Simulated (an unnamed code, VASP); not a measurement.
One calculation of AgB2, two programs

File INCAR:

```
SYSTEM = AgB2
PREC     = Accurate       ! precision mode
ENCUT    = 520            ! plane-wave cutoff, eV
EDIFF    = 1E-6           ! SCF threshold, eV
ISMEAR   = -1             ! smearing method
SIGMA    = 0.05           ! smearing width, eV
LREAL    = .False.        ! projectors in reciprocal space
LASPH    = .True.         ! aspherical terms in the spheres
NELM     = 100            ! most SCF steps
ALGO     = Normal         ! electronic algorithm
ISIF     = 2              ! what is computed and relaxed
LWAVE    = .False.        ! write WAVECAR
LCHARG   = .True.         ! write CHGCAR
GGA      = PS             ! functional
LELF     = .True.         ! ELF
LVHAR    = .True.       
NBANDS   = 16             ! bands
```

The input KPOINTS:

```
regular mesh
0
Gamma
  16 16 13
  0 0 0
```

The input POSCAR:

```
AgB2
1.0
    3.0000016405     -0.0300000164     -0.0300000164
   -1.5259815966      2.6130776403     -0.0109807681
   -0.0324000000     -0.0324000000      3.2400000000
Ag B
1 2
Direct
    0.0000000000      0.0000000000      0.0000000000
    0.3333333333      0.6666666667      0.5000000000
    0.6666666667      0.3333333333      0.5000000000
```

Input for the unnamed code:

```yaml
crystal:
  lattice:
    - [3.0000016405, -0.0300000164, -0.0300000164]
    - [-1.5259815966, 2.6130776403, -0.0109807681]
    - [-0.0324, -0.0324, 3.24]
  atoms:
    - { symbol: Ag, position: [0.0, 0.0, 0.0] }
    - { symbol: B, position: [0.3333333333, 0.6666666667, 0.5] }
    - { symbol: B, position: [0.6666666667, 0.3333333333, 0.5] }
kpoints:
  mp_grid: { grid: [16, 16, 13] }
  band_path:
    path:
      - [0.0, 0.0, 0.0]
      - [0.0, 0.0, 0.5]
      - [-0.5, 0.5, 0.0]
      - [0.0, 0.0, 0.0]
      - [0.0, -0.5, 0.0]
      - [-0.5, 0.0, 0.5]
      - [0.0, 0.0, 0.0]
      - [-0.5, 0.0, 0.0]
      - [0.0, -0.5, 0.5]
    npoints: 5
scf:
  occupations: { method: fermi_dirac, width: 0.05 }
hamiltonian:
  xc: pbesol
  pseudopotentials: { kind: all_electron, lapw: { basis_error: 0.001 } }
output:
  forces: true
  stress: true
  eigenvalues: true
```

Change from the starting cell: equal xy, yz and zx shear strains of -2 %.

Alike in both runs: task single point; functional PBEsol; k mesh 16 × 16 × 13; occupations fermi-dirac, width 0.05 eV; no spin polarisation.

```csv
,VASP,unnamed code
version,VASP 6.6.1,unnamed code
potentials or method,"VASP PAW PBE potentials, release 64 (Ag, B), cutoff 520 eV","all-electron LAPW, scalar-relativistic"
```

VASP gave:

- pressure (GPa): 47.0
- traceless stress, the component that is largest in VASP (GPa): 20.56
- rms of the force components (eV/Å): 0.058

Task: Estimate the unnamed code's values.

Result: Pressure (GPa): 47.0; traceless stress, the component that is largest in VASP (GPa): 20.72; rms of the force components (eV/Å): 0.055.

VASP's potentials were made for PBE, not for PBEsol. Atom by atom the forces differ by 0.003 eV/Å (rms over components). Both programs put the cell under a high pressure, so it lies far from rest at this level. The unnamed code ran all-electron here, and VASP with PAW potentials.

How long it took:

|  | unnamed code | VASP |
| --- | --- | --- |
| wall time | 167 s | not given |
| run on | 1 thread | 1 core |
| processor | Intel Xeon 6975P-C (Granite Rapids) | Intel Xeon 8481C |
| launch command | `dft run input.yaml --threads 1 --pin off --max-ram 4096MiB --backend cpu --events-out ev --progress --plain --runs-dir out` | `mpirun -np 1 vasp_std > vasp.out` |

Each time is that of a single run on a host shared with other jobs, which can slow it. A time includes anything else that the run computed. The unnamed code was a development build.
